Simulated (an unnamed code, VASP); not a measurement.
WS2: VASP beside the unnamed code

INCAR

```
ALGO = Normal
EDIFF = 1E-6
ENCUT = 500
GGA = CA
GGA_COMPAT = False
ISIF = 2
ISMEAR = 0
LASPH = True
LCHARG = False
LREAL = False
LWAVE = False
NBANDS = 64
NELM = 120
PREC = Accurate
SIGMA = 0.1
```

File KPOINTS:

```
k-points
0
Gamma
  6 6 1
```

The input POSCAR:

```
WS2
1.0
    3.1831225500      0.0000000000      0.0000000000
   -1.5915612800      2.7566650000      0.0000000000
    0.0000000000      0.0000000000     35.1805582100
W S
4 8
Direct
    0.6666666700      0.3333333300      0.4076833900
    0.6666666700      0.3333333300      0.7766000000
    0.3333333300      0.6666666700      0.2234000000
    0.3333333300      0.6666666700      0.5923166100
    0.6666666700      0.3333333300      0.1788503600
    0.6666666700      0.3333333300      0.5479763100
    0.3333333300      0.6666666700      0.3633789300
    0.3333333300      0.6666666700      0.7322581600
    0.6666666700      0.3333333300      0.2677418400
    0.6666666700      0.3333333300      0.6366210700
    0.3333333300      0.6666666700      0.4520236900
    0.3333333300      0.6666666700      0.8211496400
```

Input for the unnamed code:

```yaml
crystal:
  lattice:
    - [3.18312255, 0.0, 0.0]
    - [-1.59156128, 2.756665, 0.0]
    - [0.0, 0.0, 35.18055821]
  atoms:
    - { symbol: W, position: [0.66666667, 0.33333333, 0.40768339] }
    - { symbol: W, position: [0.66666667, 0.33333333, 0.7766] }
    - { symbol: W, position: [0.33333333, 0.66666667, 0.2234] }
    - { symbol: W, position: [0.33333333, 0.66666667, 0.59231661] }
    - { symbol: S, position: [0.66666667, 0.33333333, 0.17885036] }
    - { symbol: S, position: [0.66666667, 0.33333333, 0.54797631] }
    - { symbol: S, position: [0.33333333, 0.66666667, 0.36337893] }
    - { symbol: S, position: [0.33333333, 0.66666667, 0.73225816] }
    - { symbol: S, position: [0.66666667, 0.33333333, 0.26774184] }
    - { symbol: S, position: [0.66666667, 0.33333333, 0.63662107] }
    - { symbol: S, position: [0.33333333, 0.66666667, 0.45202369] }
    - { symbol: S, position: [0.33333333, 0.66666667, 0.82114964] }
basis:
  ecutwfc: 420
kpoints:
  mp_grid: { grid: [6, 6, 1] }
hamiltonian:
  xc: lda
  pseudopotentials: { kind: paw, paw: { folder: soft_1 } }
scf:
  occupations: { method: gaussian, width: 0.1 }
output:
  forces: true
  stress: true
  eigenvalues: true
```

Alike in both runs: task single point; functional LDA; k mesh 6 × 6 × 1; occupations gaussian, width 0.1 eV; no spin polarisation.

|  | VASP | unnamed code |
| --- | --- | --- |
| version | VASP 6.6.1 | unnamed code |
| potentials or method | VASP PAW LDA potentials, release 64 (W_sv, S) | scalar-relativistic, plane waves, PAW |
| plane-wave cutoff (eV) | 500 | 420 |
| valence electrons in the cell | 104 | 104 |

VASP gave:

* gap on the k mesh at the Fermi level (eV): 1.28
* least direct gap on the mesh (eV): 1.74
* rms of the force components (eV/Å): 0.161

**Question.** What did the unnamed code give for the same quantities?

**Answer.** gap on the k mesh at the Fermi level (eV): 1.27; least direct gap on the mesh (eV): 1.73; rms of the force components (eV/Å): 0.180.

The unnamed code warns that its potentials were made for another functional, while VASP's fit it. LDA's correlation is that of Perdew and Zunger in VASP and of Perdew and Wang (1992) in the unnamed code. Atom by atom the forces differ by 0.020 eV/Å (rms over components).

Spin-orbit coupling is off throughout.

Cost of the runs:

|  | VASP | unnamed code |
| --- | --- | --- |
| wall time | not given | 1 s |
| run on | 1 core | 8 threads |
| processor | virtual AMD Turin | Intel Xeon 6975P-C (Granite Rapids) |
| launch command | `mpirun -np 1 vasp_std > vasp.out` | `dft run input.yaml --threads 8 --pin off --max-ram 22528MiB --backend cpu --events-out ev --progress --plain --runs-dir out` |

Each time is that of a single run on a shared host, so it is rough. A time includes anything else that the run computed. The unnamed code was a development build.
